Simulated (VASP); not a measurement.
Crystal: PrYSe3.

```
Pr Y Se
1.0
     2.75836   -4.15687    0.00000
     2.75836    4.15687    0.00000
     0.00000    0.00000    5.98627
Pr Y Se
1 1 3
Direct
  0.00000 0.00000 0.50000
  0.50000 0.50000 0.50000
  0.00000 0.50000 0.00000
  0.50000 0.00000 0.00000
  0.00000 0.00000 0.00000
```

The cell was generated, and may not be a known phase.

```yaml
Program: VASP 6.6.1
Task: relaxation of cell and atoms
Functional: PBE
Potentials_or_basis: VASP PAW PBE potentials, release 64 (Pr_3, Y_sv, Se), 4f in core
Cutoff: 500 eV
k_mesh: 3 × 3 × 2
Occupations: gaussian, width 0.15 eV
Spin: no spin polarisation
```

At the start: pressure 8.2 GPa; volume 27.46 Å³/atom.

**Question.** How do energy, volume and symmetry change on relaxing?

**Answer.** Over 11 steps the energy falls by 641.1 meV/atom and the volume is 31.45 Å³/atom (+14.5 %); space group Cmmm (No. 65, to 0.1 Å) before, P4/mmm (No. 123, to 0.1 Å).

The path:
| step | energy change (eV) | largest force (eV/Å) | pressure (GPa) | volume (Å³) |
| --- | --- | --- | --- | --- |
| 1 | 0.0000 | 0.0000 | 8.23 | 137.28 |
| 2 | -2.2876 | 0.0000 | -0.93 | 165.49 |
| 3 | -2.5567 | 0.0000 | -3.72 | 178.83 |
| 4 | -2.9869 | 0.0000 | 0.94 | 162.55 |
| 5 | -3.0149 | 0.0000 | -0.25 | 165.36 |
| 6 | -3.1143 | 0.0000 | -0.15 | 162.31 |
| 7 | -3.1957 | 0.0000 | 0.20 | 157.89 |
| 8 | -3.2030 | 0.0000 | 0.43 | 155.71 |
| 9 | -3.2034 | 0.0000 | 0.39 | 156.07 |
| 10 | -3.2026 | 0.0000 | -0.41 | 158.64 |
| 11 | -3.2053 | 0.0000 | 0.02 | 157.23 |

Final structure:
```
CELL_PARAMETERS angstrom
3.78528 -3.79767 0.00000
3.78528 3.79767 0.00000
0.00000 0.00000 5.46887
ATOMIC_POSITIONS crystal
Pr 0.00000 0.00000 0.50000
Y 0.50000 0.50000 0.50000
Se 0.00000 0.50000 0.00000
Se 0.50000 0.00000 0.00000
Se 0.00000 0.00000 0.00000
```

Caveat: the k points lie up to 0.57 Å⁻¹ apart in the final cell, too coarse for converged energies and pressures of a metal; the run has no spin polarisation.

The PBE cell relaxation behind this (5 atoms in its input) needed 5.3 min of wall time on one MPI rank of AMD EPYC 7R13 (Zen 3). Launch command: `mpirun -np 1 vasp_std > vasp.out`. The host was shared with other jobs, which can slow a run.
